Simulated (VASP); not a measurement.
Pd:

```xyz
1
Lattice="0.0000 1.9724 1.9724 1.9724 0.0000 1.9724 1.9724 1.9724 0.0000" Properties=species:S:1:pos:R:3 pbc="T T T"
Pd    0.0000    0.0000    0.0000
```

Base run:

- Program: VASP 6.6.1
- Functional: PBE
- Potentials or basis: VASP PAW PBE potentials, release 64 (Pd)
- Cutoff: 400 eV
- k mesh: 19 × 19 × 19
- Occupations: fermi-dirac, width 0.08 eV
- Spin: no spin polarisation

Its results: band gap on the k mesh zero (bands 5 and 6 overlap by 1.47 eV); pressure -0.6 GPa.

The run is repeated on the same cell with these changes: cutoff from 400 eV to 500 eV; further incar settings from ALGO = Normal; EDIFF = 1e-08; NBANDS = 11 to ALGO = Normal; EDIFF = 1e-06; NBANDS = 11. What comes out?

Band gap on the k mesh zero (bands 5 and 6 overlap by 1.47 eV); pressure -0.2 GPa.

Of two timed runs behind this, the shorter needed 20 s of wall time and the longer 31 s, on one MPI rank of Intel Xeon (Emerald Rapids) or Intel Xeon 8481C. For example: PBE single point, 20 s. The hosts were shared with other jobs.
